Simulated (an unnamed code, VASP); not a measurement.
Si2Sb5Se: VASP beside the unnamed code

```xyz
8
Lattice="4.1580 0.0000 0.0000 -2.0790 3.6009 0.0000 0.0000 0.0000 16.6365" Properties=species:S:1:pos:R:3 pbc="T T T"
Si    0.0000    2.4006    1.4849
Si    0.0000    2.4006    3.8650
Sb    0.0000    0.0000    0.3188
Sb    0.0000    0.0000   12.1213
Sb    0.0000    2.4006   13.7193
Sb    0.0000    2.4006    8.0542
Sb    2.0790    1.2003    9.6511
Se    0.0000    0.0000    4.6046
```

Alike in both runs: functional PBE; k mesh 5 × 5 × 1; occupations gaussian, width 0.2 eV; no spin polarisation.

The unnamed code relaxed the structure, and its values are those at the end. VASP's run is a single point on that final structure, the one shown.

|  | VASP | unnamed code |
| --- | --- | --- |
| version | VASP 6.6.1 | unnamed code |
| potentials or method | VASP PAW PBE potentials, release 64 (Si, Sb, Se) | scalar-relativistic, plane waves, PAW |
| plane-wave cutoff (eV) | 520 | 420 |
| valence electrons in the cell | 39 | 99 |

VASP gave:

```
gap on the k mesh at the Fermi level (eV) : none
pressure (GPa)                            : 0.2
rms of the force components (eV/Å)        : 0.049
```

Estimate the unnamed code's values.

gap on the k mesh at the Fermi level (eV): none; pressure (GPa): 0.1; rms of the force components (eV/Å): 0.022.

A gap of «none» marks a metal or a gap that the smearing closes. The functional is the same, so the differences come from potentials, cutoffs and numerics. VASP's potentials hold 39 valence electrons a cell and the unnamed code's 99, so a difference there can come from the potentials and not from the codes.

The k mesh is coarse, so the values compare programs but aren't converged. Neither program's run includes spin-orbit coupling.

How long it took:

- unnamed code: 40 s of wall time on 1 thread of an Intel Xeon Platinum 8488C (Sapphire Rapids), started by `dft run input.yaml --threads 1 --pin off --max-ram 2560MiB --backend cpu --events-out ev --progress --plain --runs-dir out`.

Each run was timed once on a shared host, so it is rough. The unnamed code's time covers its whole relaxation, of 6 steps. The unnamed code was a development build.
